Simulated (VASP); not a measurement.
Input of a VASP 6.6.1 run:

File POSCAR:

```
C
1.0
    2.2001209912     -4.3694582406      0.0000000000
    2.2001209912      4.3694582406      0.0000000000
    0.0000000000      0.0000000000      2.5047085935
C
8
Direct
    0.6481731446      0.9813388589      0.0000000000
    0.3518268554      0.0186611411      0.0000000000
    0.0186611411      0.3518268554      0.0000000000
    0.9813388589      0.6481731446      0.0000000000
    0.4047354045      0.2263276525      0.5000000000
    0.5952645955      0.7736723475      0.5000000000
    0.7736723475      0.5952645955      0.5000000000
    0.2263276525      0.4047354045      0.5000000000
```

Contents of INCAR.step1:

```
ALGO     = Normal         # electronic algorithm
EDIFF    = 1E-4           # SCF threshold, eV
ENCUT    = 520            # plane-wave cutoff, eV
GGA      = PE             # functional
ISMEAR   = 0              # smearing method
LASPH    = T              # aspherical terms in the spheres
LCHARG   = F              # write CHGCAR
LREAL    = F              # projectors in reciprocal space
LWAVE    = T              # write WAVECAR
NBANDS   = 26             # bands
NELM     = 60             # most SCF steps
PREC     = Accurate       # precision mode
SIGMA    = 0.05           # smearing width, eV
```

File INCAR.step2:

```
ALGO     = Normal         # electronic algorithm
EDIFF    = 1E-7           # SCF threshold, eV
ENCUT    = 520            # plane-wave cutoff, eV
ISIF     = 2              # what is computed and relaxed
ISMEAR   = 0              # smearing method
ISTART   = 1            
LASPH    = T              # aspherical terms in the spheres
LCHARG   = F              # write CHGCAR
LMIXTAU  = T            
LREAL    = F              # projectors in reciprocal space
LWAVE    = F              # write WAVECAR
METAGGA  = R2SCAN         # meta-GGA
NBANDS   = 26             # bands
NELM     = 60             # most SCF steps
PREC     = Accurate       # precision mode
SIGMA    = 0.05           # smearing width, eV
```

The input KPOINTS:

```
k-points
0
Gamma
  6 6 10
```

Potentials or basis: VASP PAW PBE potentials, release 64 (C).

Run with:

```bash
$ cat potpaw_PBE.64/C/POTCAR > POTCAR
$ cp INCAR.step1 INCAR
$ mpirun -np 1 vasp_std > vasp.out
$ cp INCAR.step2 INCAR
$ mpirun -np 1 vasp_std > vasp.out
```

Problem. Estimate the largest force.

Solution. 0.265 eV/Å.

Problem. What does it give for the pressure?

Solution. -13.0 GPa.

Forces in eV/Å, atoms in the order of the input:
```
C   -0.160 -0.119  0.000
C    0.160  0.119  0.000
C    0.160 -0.119  0.000
C   -0.160  0.119  0.000
C    0.258 -0.060  0.000
C   -0.258  0.060  0.000
C   -0.258 -0.060  0.000
C    0.258  0.060  0.000
```

Caveat: the cell differs from its parent crystal (strain +0.0375 x Voigt [1, 0, 0, 0, 0, 0]); the stress differs along the axes, from -38 to 0 GPa; the PAW data sets were made with another functional, which shifts forces and pressure a little.

Run time: the r2SCAN single point behind this (8 atoms in its input) took 2.8 min (wall time) on one MPI rank of Intel Xeon Platinum 8488C (Sapphire Rapids). The host was shared, so the time is rough.
